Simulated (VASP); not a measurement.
InGaAs, 3 atoms in the cell. The cell holds a slab with vacuum, 3 atoms: a = 4.335 Å, b = 4.335 Å, c = 17.670 Å, α = 90.00°, β = 90.00°, γ = 120.00°. 

```yaml
Program: VASP 6.6.1
Task: single point
Functional: PBE
Dispersion: D3(BJ)
Potentials_or_basis: VASP PAW PBE potentials, release 64 (In_d, As, Ga_d)
Cutoff: 400 eV
k_mesh: 6 × 6 × 1
Occupations: gaussian, width 0.05 eV
Spin: collinear spin
Starting_moments: "[0.0, 0.0, 1.0] μB"
Dipole_correction: yes
Further_INCAR_settings: ALGO = Normal; EDIFF = 1e-06; NBANDS = 26; NELMDL = -8
```

Potentials or basis: VASP PAW PBE potentials, release 64 (In_d, As, Ga_d).

Launch:

```bash
$ cat potpaw_PBE.64/In_d/POTCAR potpaw_PBE.64/As/POTCAR potpaw_PBE.64/Ga_d/POTCAR > POTCAR
$ mpirun -np 1 vasp_std > vasp.out
```

Hardware: 1 thread of Intel Xeon 8259CL, on a shared host.

Estimate the wall time of this run.

It took 8.5 min on 1 thread of Intel Xeon 8259CL, on a shared host, peak memory 0.42 GiB. Counts: scf iterations 47, k points 7.
